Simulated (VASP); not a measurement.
Here is a VASP 6.6.1 calculation.

INCAR

```
SYSTEM = NaB4
  PREC = Accurate
  ENCUT = 500
  EDIFF = 1E-6
  ISMEAR = 0
  SIGMA = 0.2
  LREAL = .False.
  LASPH = .True.
  NELM = 120
  ALGO = Normal
  ISIF = 2
  LWAVE = .False.
  LCHARG = .True.
  GGA = PE
  LELF = .True.
  LVHAR = .True.
  NBANDS = 18
  GGA_COMPAT = .False.
```

KPOINTS

```
Automatic mesh
0
Gamma
  5 4 5
  0 0 0
```

Contents of POSCAR:

```
NaB4
1.0
    5.0762194898     -0.8114107424      0.1706096074
   -1.1213168863      4.1514285975     -0.3729784067
   -2.1675616376     -0.3753561036      2.3781589155
Na B
1 4
Direct
    0.0000000000      0.0000000000      0.5000000000
    0.5000000000      0.5000000000      0.5000000000
    0.0000000000      0.5000000000      0.0000000000
    0.5000000000      0.0000000000      0.5000000000
    0.0000000000      0.5000000000      0.5000000000
```

Potentials or basis: VASP PAW PBE potentials, release 64 (Na_pv, B).

Launch:

```console
$ cat potpaw_PBE.64/Na_pv/POTCAR potpaw_PBE.64/B/POTCAR > POTCAR
$ mpirun -np 1 vasp_std > vasp.out
```

Question: What does it give for the pressure?

Answer: 0.2 GPa.

Question: Predict the band gap on the k mesh.

Answer: Zero (an odd number of electrons rules out a gap without spin polarisation).

Stress tensor (GPa, compression positive):
```
 0.27 -0.18 -0.06
-0.18  0.39 -0.09
-0.06 -0.09  0.09
```

Caveat: the k points lie up to 0.39 Å⁻¹ apart, too coarse for converged energies and pressures of a metal; an odd number of electrons without spin polarisation forces a metal; a magnetic or distorted state may lie lower.

Time and hardware: the PBE single point behind this (5 atoms in its input) needed 60 s (wall time) on one MPI rank of Intel Xeon 8259CL. The host was shared with other jobs, which can slow a run.
